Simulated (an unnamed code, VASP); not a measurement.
## NiO: VASP beside the unnamed code

File INCAR:

```
PREC = Accurate
ENCUT = 520
EDIFF = 1E-6
ISMEAR = 0
SIGMA = 0.05
LREAL = False
LASPH = True
NELM = 150
ALGO = Normal
ISIF = 2
LWAVE = False
LCHARG = False
ISPIN = 2
MAGMOM = 2 2 0 0
LORBIT = 11
LMAXMIX = 4
GGA = PE
NBANDS = 28
```

File KPOINTS:

```
regular mesh
0
Gamma
  10 10 6
```

The input POSCAR:

```
NiO
1.0
    0.0000000000      2.1084194085     -2.1084194085
    0.0000000000      2.1084194085      2.1084194085
    4.2168388170      0.0000000000      0.0000000000
Ni O
2 2
Direct
    0.0000000000      0.0000000000      0.0000000000
    0.5000000000      0.5000000000      0.5000000000
    0.0000000000      1.0000000000      0.5000000000
    0.5000000000      1.5000000000      1.0000000000
```

Input for the unnamed code:

```yaml
crystal:
  lattice:
    - [0.0, 2.1084194085, -2.1084194085]
    - [0.0, 2.1084194085, 2.1084194085]
    - [4.216838817, 0.0, 0.0]
  atoms:
    - { symbol: Ni, position: [0.0, 0.0, 0.0], spin: 2.0 }
    - { symbol: O, position: [0.0, 1.0, 0.5] }
    - { symbol: Ni, position: [0.5, 0.5, 0.5], spin: 2.0 }
    - { symbol: O, position: [0.5, 1.5, 1.0] }
basis:
  ecutwfc: 420
  ecutrho_ratio: 4
kpoints:
  mp_grid: { grid: [10, 10, 6] }
hamiltonian:
  xc: pbe
scf:
  occupations: { method: gaussian, width: 0.05 }
  lower_state_search: "off"
output:
  forces: true
  stress: true
  eigenvalues: true
  populations: true
magnetization:
  spin_polarized: true
```

Alike in both runs: task single point; functional PBE; k mesh 10 × 10 × 6; occupations gaussian, width 0.05 eV; collinear spin.

|  | VASP | unnamed code |
| --- | --- | --- |
| version | VASP 6.6.1 | unnamed code |
| potentials or method | VASP PAW PBE potentials, release 64 (Ni, O) | scalar-relativistic, plane waves, PAW |
| plane-wave cutoff (eV) | 520 | 420 |
| valence electrons in the cell | 32 | 48 |

```csv
,VASP,unnamed code,unnamed code less VASP
gap on the k mesh at the Fermi level (eV),none,none,-
pressure (GPa),-0.4,0.0,+0.41
net moment per atom (μB),0.90,0.91,+0.012
size of the moment on the site where the two differ most (μB),0.28,0.30,+0.021
```

Site moments also hang on the region over which each program counts them. A gap of «none» marks a metal or a gap that the smearing closes. VASP's potentials hold 32 valence electrons a cell and the unnamed code's 48, so a difference there can come from the potentials and not from the codes.

Time and hardware:

- unnamed code: 14 s of wall time on 2 threads of an Intel Xeon at 2.5 GHz (Skylake/Cascade Lake), started by `dft run input.yaml --threads 2 --pin off --max-ram 5120MiB --backend cpu --events-out ev --progress --plain --runs-dir out`.

Each run was timed once on a host shared with other jobs, which can slow it. A run may also have computed things that aren't shown. The unnamed code was a development build. These times show the scale of the cost.
